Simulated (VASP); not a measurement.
Input of a VASP 6.6.1 run:

The input INCAR:

```
ALGO = Normal
EDIFF = 1E-6
ENCUT = 520
GGA = PS
ISIF = 2
ISMEAR = 0
LASPH = True
LCHARG = False
LREAL = False
LWAVE = False
NBANDS = 24
NELM = 60
PREC = Accurate
SIGMA = 0.05
```

File KPOINTS:

```
k-points
0
Gamma
  9 9 2
```

POSCAR

```
LiH
1.0
    1.9895719486     -1.9895719486      0.0000000000
    1.9895719486      0.0000000000     -1.9895719486
    9.1129883326      9.1129883326      9.1129883326
Li H
6 6
Direct
    1.0000000000      0.0000000000      0.3274840057
    0.3333333333      0.3333333333      0.1819355587
    0.6666666667      0.6666666667      0.4730324526
    1.0000000000      1.0000000000      0.7641293466
    0.3333333333      0.3333333333      0.6185808996
    0.6666666667      0.6666666667      0.0363871117
    0.6666666667      0.6666666667      0.2547097822
    0.0000000000      0.0000000000      0.1091613352
    0.3333333333      0.3333333333      0.4002582292
    0.6666666667      0.6666666667      0.6913551231
    1.0000000000      1.0000000000      0.5458066761
    0.3333333333      0.3333333333      0.8369035701
```

Potentials or basis: VASP PAW PBE potentials, release 64 (Li_sv, H).

Run with:

```bash
$ cat potpaw_PBE.64/Li_sv/POTCAR potpaw_PBE.64/H/POTCAR > POTCAR
$ mpirun -np 1 vasp_std > vasp.out
```

Predict the band gap on the k mesh.

zero (bands 12 and 13 overlap by 0.57 eV).

Predict the largest force.

0.631 eV/Å.

Forces on the atoms (eV/Å):
```
Li   0.180  0.180  0.180
Li   0.229  0.229  0.229
Li   0.172  0.172  0.172
Li   0.364  0.364  0.364
Li   0.171  0.171  0.171
Li  -0.203 -0.203 -0.203
H   -0.186 -0.186 -0.186
H   -0.252 -0.252 -0.252
H   -0.174 -0.174 -0.174
H   -0.186 -0.186 -0.186
H   -0.172 -0.172 -0.172
H    0.056  0.056  0.056
```

Caveat: the cell differs from its parent crystal (the distance across one plane changed); the PAW data sets were made with another functional, which shifts forces and pressure a little.

Cost: the PBEsol single point behind this (12 atoms in its input) needed 92 s (wall time) on one MPI rank of Intel Xeon Platinum 8488C (Sapphire Rapids). The host was shared, so the time is rough.
